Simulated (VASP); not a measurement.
# BP (R3m) in VASP: a series of runs, part 2 of 2

VASP 6.6.1.

### Step 3. Single point, PBE (epitaxial 111 strain -3.0%)

The input, INCAR:

```
SYSTEM = BP
PREC = Accurate
ENCUT = 520
EDIFF = 1E-6
ISMEAR = 0
SIGMA = 0.01
LREAL = .False.
LASPH = .True.
NELM = 60
ALGO = Normal
ISIF = 2
LWAVE = .False.
LCHARG = .False.
GGA = PE
NBANDS = 11
```

The input, KPOINTS:

```
Automatic mesh
0
Gamma
  6 6 6
  0 0 0
```

The input, POSCAR:

```
BP
1.0
    0.0539243386      2.2541905375      2.2541905375
    2.2541905375      0.0539243386      2.2541905375
    2.2541905375      2.2541905375      0.0539243386
B P
1 1
Direct
    0.0010681758      0.0010681758      0.0010681758
    0.2489318242      0.2489318242      0.2489318242
```

Potentials or basis: VASP PAW PBE potentials, release 64 (B, P).

The run is started by

```bash
$ cat potpaw_PBE.64/B/POTCAR potpaw_PBE.64/P/POTCAR > POTCAR
$ mpirun -np 1 vasp_std > vasp.out
```

It took 11 s on 1 thread of Intel Xeon 8259CL, shared host; peak memory 0.13 GiB.

Results (log left out):

- Free energy: -12.8403 eV
- Pressure: 11.5 GPa
- Largest force: 0.017 eV/Å
- Band gap on the k mesh: 0.95 eV, indirect (least direct gap 2.89 eV)

Forces on the atoms (eV/Å):
```
B    0.010  0.010  0.010
P   -0.010 -0.010 -0.010
```

Stress tensor (GPa, compression positive):
```
11.52 -5.01 -5.01
-5.01 11.52 -5.01
-5.01 -5.01 11.52
```

Levels at points of the mesh, in eV from the valence-band top:
```csv
k point,band 2,band 3,band 4,band 5,band 6,band 7
"(0.00, 0.00, 0.00)",-0.39,0.00,0.00,2.89,3.57,3.57
"(0.50, 0.00, 0.00)",-9.56,-2.11,-1.96,3.76,4.44,4.72
"(0.50, 0.50, 0.00)",-9.01,-4.65,-4.23,0.95,1.61,12.39
"(0.50, 0.50, 0.50)",-9.62,-1.67,-1.67,4.51,4.84,4.84
```

Caveat: the cell differs from its parent crystal (epitaxial 111 strain -3.0%). A k mesh can miss the band edges.

### Step 4. Single point, PBE (epitaxial 111 strain -2.0%)

The input, INCAR:

```
SYSTEM = BP
PREC = Accurate
ENCUT = 520
EDIFF = 1E-6
ISMEAR = 0
SIGMA = 0.01
LREAL = .FALSE.
LASPH = .TRUE.
NELM = 60
ALGO = Normal
ISIF = 2
LWAVE = .FALSE.
LCHARG = .TRUE.
GGA = PE
LELF = .TRUE.
LVHAR = .TRUE.
NBANDS = 11
```

The input, KPOINTS:

```
Automatic mesh
0
G
  6 6 6
  0 0 0
```

The input, POSCAR:

```
BP
1.0
    0.0359308452      2.2588802008      2.2588802008
    2.2588802008      0.0359308452      2.2588802008
    2.2588802008      2.2588802008      0.0359308452
B P
1 1
Direct
    0.0006742331      0.0006742331      0.0006742331
    0.2493257669      0.2493257669      0.2493257669
```

Potentials or basis: VASP PAW PBE potentials, release 64 (B, P).

The run is started by

```bash
$ cat potpaw_PBE.64/B/POTCAR potpaw_PBE.64/P/POTCAR > POTCAR
$ mpirun -np 1 vasp_std > vasp.out
```

OUTCAR:

```text
SYSTEM = BP
   PREC = Accurate
   ENCUT = 520
   EDIFF = 1E-6
   ISMEAR = 0
   LREAL = .FALSE.
   LASPH = .TRUE.
   NELM = 60
   ISIF = 2
   GGA = PE

 ion  position               nearest neighbor table
   1  0.001  0.001  0.001-   2 1.93   2 1.93   2 1.93   2 1.96
   2  0.249  0.249  0.249-   1 1.93   1 1.93   1 1.93   1 1.96

  LATTYP: Found a trigonal (rhomboedric) cell.
 ALAT       =     3.1947410770
 COS(alpha) =     0.5158412274

  Lattice vectors:

 A1 = (   0.0359308452,   2.2588802008,   2.2588802008)
 A2 = (   2.2588802008,   0.0359308452,   2.2588802008)
 A3 = (   2.2588802008,   2.2588802008,   0.0359308452)
[... 513 lines left out ...]
      8      18.0365      0.00000
      9      21.0941      0.00000
     10      24.4353      0.00000
     11      24.8435      0.00000

 [... further k-points ...]
[... 5 lines left out ...]
  --------------------------------------------------------------------------------------
  -------------------------------------------------------------------------------------
  Total        1.0920398      1.0920398      1.0920398     -0.4522215     -0.4522215     -0.4522215
  in kB       77.7546443     77.7546443     77.7546443    -32.1987570    -32.1987570    -32.1987570
  external PRESSURE =      77.7546443 kB  Pullay stress =       0.0000000 kB

 VOLUME and BASIS-vectors are now :
 -----------------------------------------------------------------------------
  energy-cutoff  :      520.00
  volume of cell :       22.50
      direct lattice vectors                 reciprocal lattice vectors
     0.035930845  2.258880201  2.258880201    -0.226701181  0.223151623  0.223151623
     2.258880201  0.035930845  2.258880201     0.223151623 -0.226701181  0.223151623
     2.258880201  2.258880201  0.035930845     0.223151623  0.223151623 -0.226701181

 POSITION                                       TOTAL-FORCE (eV/Angst)
 -----------------------------------------------------------------------------------
      0.00307      0.00307      0.00307         0.007435      0.007435      0.007435
      1.13535      1.13535      1.13535        -0.007435     -0.007435     -0.007435
 -----------------------------------------------------------------------------------
    total drift:                               -0.000019     -0.000019     -0.000019

  FREE ENERGIE OF THE ION-ELECTRON SYSTEM (eV)
  ---------------------------------------------------
  free  energy   TOTEN  =       -12.8792207943 eV

  energy  without entropy=      -12.8792207943  energy(sigma->0) =      -12.87922079
```

OSZICAR:

```text
N       E                     dE             d eps       ncg     rms          rms(c)
DAV:   1     0.845958486925E+01    0.84596E+01   -0.40604E+03   704   0.661E+02
DAV:   2    -0.131516466003E+02   -0.21611E+02   -0.20589E+02   967   0.110E+02
DAV:   3    -0.136751657602E+02   -0.52352E+00   -0.52243E+00   885   0.148E+01
DAV:   4    -0.136769890789E+02   -0.18233E-02   -0.18231E-02   826   0.107E+00
DAV:   5    -0.136769977551E+02   -0.86762E-05   -0.86761E-05   870   0.693E-02    0.762E+00
DAV:   6    -0.129913647505E+02    0.68563E+00   -0.15044E+00   812   0.544E+00    0.409E+00
DAV:   7    -0.128869623213E+02    0.10440E+00   -0.27286E-01   882   0.261E+00    0.138E+00
DAV:   8    -0.128786858606E+02    0.82765E-02   -0.28654E-02   843   0.982E-01    0.208E-01
DAV:   9    -0.128790149317E+02   -0.32907E-03   -0.72365E-04   824   0.185E-01    0.138E-01
DAV:  10    -0.128792093120E+02   -0.19438E-03   -0.24437E-04   814   0.992E-02    0.284E-02
DAV:  11    -0.128792197787E+02   -0.10467E-04   -0.11907E-05   870   0.225E-02    0.352E-02
DAV:  12    -0.128792208695E+02   -0.10907E-05   -0.39716E-06   794   0.103E-02    0.137E-02
DAV:  13    -0.128792207943E+02    0.75129E-07   -0.11477E-07   403   0.226E-03
   1 F= -.12879221E+02 E0= -.12879221E+02  d E =-.187176E-81
```

stdout:

```text
POSCAR found type information on POSCAR B P
 POSCAR found :  2 types and       2 ions
 scaLAPACK will be used
 LDA part: xc-table for (Slater+PW92), standard interpolation
 POSCAR, INCAR and KPOINTS ok, starting setup
 FFT: planning ... GRIDC
 FFT: planning ... GRID_SOFT
 FFT: planning ... GRID
 WAVECAR not read
 entering main loop
```

Run time: 12 s. Hardware: 1 thread of Intel Xeon 8259CL, shared host; peak memory 0.13 GiB.

Results:

- Free energy: -12.8792 eV
- Pressure: 7.8 GPa
- Largest force: 0.013 eV/Å
- Band gap on the k mesh: 1.11 eV, indirect (least direct gap 3.08 eV)

Forces on the atoms (eV/Å):
```
B    0.007  0.007  0.007
P   -0.007 -0.007 -0.007
```

Caveat: the cell differs from its parent crystal (epitaxial 111 strain -2.0%).

### Step 5. The runs side by side

| cell | gap on the mesh (eV) | pressure (GPa) | largest force (eV/Å) |
| --- | --- | --- | --- |
| a = 3.182 Å, angles 57.9°, 2 atoms | 0.78 | 15.6 | 0.02 |
| a = 3.188 Å, angles 58.4°, 2 atoms | 0.95 | 11.5 | 0.02 |
| a = 3.195 Å, angles 58.9°, 2 atoms | 1.11 | 7.8 | 0.01 |

Alike in all rows: task single point; level PBE; potentials or basis VASP PAW PBE potentials, release 64 (B, P); no spin polarisation; k mesh 6 × 6 × 6; cutoff (eV) 520; smearing gaussian 0.01 eV.

Total energies depend on the potentials used, so only differences within one code and one set of settings carry meaning.
